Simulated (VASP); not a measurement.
A run of VASP 6.6.1:

Contents of INCAR:

```
ALGO = Normal ; EDIFF = 1E-7
EDIFFG = -0.02 ; ENCUT = 520
GGA = PE ; IBRION = 2
ISIF = 2 ; ISMEAR = -1
LASPH = T ; LCHARG = F
LREAL = Auto ; LUSENCCL = F
LWAVE = F ; NELM = 60
NSW = 80 ; PREC = Accurate
SIGMA = 0.02
```

Contents of KPOINTS:

```
k-points
0
Gamma
  8 8 1
```

File POSCAR:

```
ZnS
1.0
    3.8073155943      0.0000000000      0.0000000000
   -1.9036577972      3.2972320249      0.0000000000
    0.0000000000      0.0000000000     31.1424028400
Zn S
10 10
Direct
    0.6666666667      0.3333333333      0.2000337500
    0.0000000000      0.0000000000      0.7999734800
    0.6666666667      0.3333333333      0.9000316000
    0.3333333333      0.6666666667      0.7000337500
    0.3333333333      0.6666666667      0.1000484500
    0.6666666667      0.3333333333      0.6000484500
    0.0000000000      0.0000000000      0.0001010500
    0.3333333333      0.6666666667      0.4000316000
    0.0000000000      0.0000000000      0.2999734800
    0.0000000000      0.0000000000      0.5001010500
    0.6666666667      0.3333333333      0.2749385300
    0.0000000000      0.0000000000      0.0749888200
    0.6666666667      0.3333333333      0.6749697500
    0.0000000000      0.0000000000      0.8748569200
    0.3333333333      0.6666666667      0.7749385300
    0.0000000000      0.0000000000      0.5749888200
    0.3333333333      0.6666666667      0.1749697500
    0.3333333333      0.6666666667      0.4750556600
    0.6666666667      0.3333333333      0.9750556600
    0.0000000000      0.0000000000      0.3748569200
```

Potentials or basis: VASP PAW PBE potentials, release 64 (Zn, S).

Run with:

```sh
$ cat potpaw_PBE.64/Zn/POTCAR potpaw_PBE.64/S/POTCAR > POTCAR
$ mpirun -np 1 vasp_std > vasp.out
```

Hardware: 1 × NVIDIA H100 80GB with 1 thread of Intel Xeon 8481C, with other jobs on the host.

Question: How long does it take, and how much memory?

Answer: Wall time 86 s on 1 × NVIDIA H100 80GB with 1 thread of Intel Xeon 8481C, with other jobs on the host, peak memory 1.4 GiB. Counts: scf iterations 31, k points 10, ion steps 1.
